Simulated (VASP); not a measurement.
Write the native input for VASP 6.6.1 that does the following.

```yaml
Task: relaxation of cell and atoms
Functional: PBE
Potentials_or_basis: VASP PAW PBE potentials, release 64 (In_d, Ga_d, Sb_d_GW, N)
Cutoff: 700 eV
k_mesh: 3 × 3 × 2
Occupations: gaussian, width 0.15 eV
Spin: no spin polarisation
Dipole_correction: no
Further_INCAR_settings: ALGO = Normal; EDIFF = 1e-07; IBRION = 2; EDIFFG = -0.08; NSW = 36; ISIF = 3
```

The structure of In3GaSb2N2 lies in POSCAR:

```
In3GaSb2N2
1.0
    4.6172675600      0.0000000000      0.0000000000
    0.0000000000      4.6172675600      0.0000000000
    0.0000000000      0.0000000000      8.1766611400
In Ga Sb N
3 1 2 2
Direct
    0.0000000000      0.0000000000      0.7331634700
    0.0000000000      0.0000000000      0.2668365300
    0.0000000000      0.0000000000      0.0000000000
    0.5000000000      0.5000000000      0.0000000000
    0.5000000000      0.0000000000      0.5000000000
    0.0000000000      0.5000000000      0.5000000000
    0.5000000000      0.0000000000      0.0000000000
    0.0000000000      0.5000000000      0.0000000000
```

The cell was generated, and may not be a known phase.

These files were run (other wordings do the same):

INCAR

```
SYSTEM = In3GaSb2N2
PREC = Accurate
ENCUT = 700
EDIFF = 1E-7
ISMEAR = 0
SIGMA = 0.15
LREAL = .FALSE.
LASPH = .TRUE.
NELM = 120
ALGO = Normal
ISIF = 3
LWAVE = .FALSE.
LCHARG = .FALSE.
GGA = PE
IBRION = 2
NSW = 36
EDIFFG = -0.08
GGA_COMPAT = .FALSE.
NELMIN = 4
```

KPOINTS

```
Automatic mesh
0
G
  3 3 2
  0 0 0
```

Potentials or basis: VASP PAW PBE potentials, release 64 (In_d, Ga_d, Sb_d_GW, N).

The run is started by

```bash
$ cat potpaw_PBE.64/In_d/POTCAR potpaw_PBE.64/Ga_d/POTCAR potpaw_PBE.64/Sb_d_GW/POTCAR potpaw_PBE.64/N/POTCAR > POTCAR
$ mpirun -np 1 vasp_std > vasp.out
```

Results of the run:

The relaxed volume is 26.83 Å³/atom, the relaxed cell is a = 4.311 Å, b = 4.311 Å, c = 11.548 Å, α = 90.00°, β = 90.00°, γ = 90.00° and the space group after relaxing (to 0.1 Å) is P4/mmm (No. 123). The energy gained by relaxing is 830.3 meV/atom and the ionic steps are 20. The pressure after relaxing is 0.0 GPa. The largest force after relaxing is 0.047 eV/Å and the band gap on the k mesh is 0.09 eV (least direct gap 0.47 eV).

Caveat: the k points lie up to 0.49 Å⁻¹ apart in the final cell; the volume moved by over 15 % at a fixed basis, so the end points are rough; the smearing spreads over this small gap; semilocal functionals underestimate gaps, and a narrow one can read as zero; spin-orbit coupling is left out, which moves the levels of the heavy elements; the relaxation stopped at a loose force limit of 0.08 eV/Å, so its end isn't a converged minimum.

Run time: 42 min on 1 thread of Intel(R) Xeon(R) Platinum 8375C CPU @ 2.90GHz (Ice Lake) (shared host), peak memory 0.42 GiB.
